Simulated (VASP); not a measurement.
Set up this calculation in VASP 6.6.1, as the native input.

```yaml
Task: single point
Functional: PBE
Potentials_or_basis: VASP PAW PBE potentials, release 64 (Ta_pv, C, N)
Cutoff: 600 eV
k_mesh: 4 × 4 × 2
Occupations: gaussian, width 0.15 eV
Spin: no spin polarisation
Dipole_correction: no
Further_INCAR_settings: ALGO = Normal; EDIFF = 1e-06; NBANDS = 32
```

The structure of Ta2CN4 lies in POSCAR:

```
Ta2CN4
1.0
    3.5310552919      0.0000000000      0.0000000000
    0.0000000000      3.5310552919      0.0000000000
    0.0000000000      0.0000000000      5.5095464346
Ta C N
2 1 4
Direct
    0.5000000000      0.0000000000      0.8003894423
    0.0000000000      0.5000000000      0.1996105577
    0.5000000000      0.5000000000      0.5000000000
    0.5000000000      0.5000000000      0.0000000000
    0.0000000000      0.0000000000      0.0000000000
    0.5000000000      0.0000000000      0.4146735634
    0.0000000000      0.5000000000      0.5853264366
```

The cell was generated, and may not be a known phase.

The input as run:

INCAR

```
PREC     = Accurate       # precision mode
ENCUT    = 600            # plane-wave cutoff, eV
EDIFF    = 1E-6           # SCF threshold, eV
ISMEAR   = 0              # smearing method
SIGMA    = 0.15           # smearing width, eV
LREAL    = F              # projectors in reciprocal space
LASPH    = T              # aspherical terms in the spheres
NELM     = 120            # most SCF steps
ALGO     = Normal         # electronic algorithm
ISIF     = 2              # what is computed and relaxed
LWAVE    = F              # write WAVECAR
LCHARG   = F              # write CHGCAR
GGA      = PE             # functional
NBANDS   = 32             # bands
GGA_COMPAT= F
```

KPOINTS

```
Automatic mesh
0
Gamma
  4 4 2
```

Potentials or basis: VASP PAW PBE potentials, release 64 (Ta_pv, C, N).

Run with:

```console
$ cat potpaw_PBE.64/Ta_pv/POTCAR potpaw_PBE.64/C/POTCAR potpaw_PBE.64/N/POTCAR > POTCAR
$ mpirun -np 1 vasp_std > vasp.out
```

It gave:

- Pressure: 0.5 GPa
- Largest force: 0.010 eV/Å
- Band gap on the k mesh: zero (bands 23 and 24 overlap by 1.25 eV)

Caveat: the k points lie up to 0.57 Å⁻¹ apart, too coarse for converged energies and pressures of a metal; spin-orbit coupling is left out, which moves the levels of the heavy elements.

Run time: 49 s on 1 thread of Intel Xeon 8481C (shared host), peak memory 0.2 GiB.
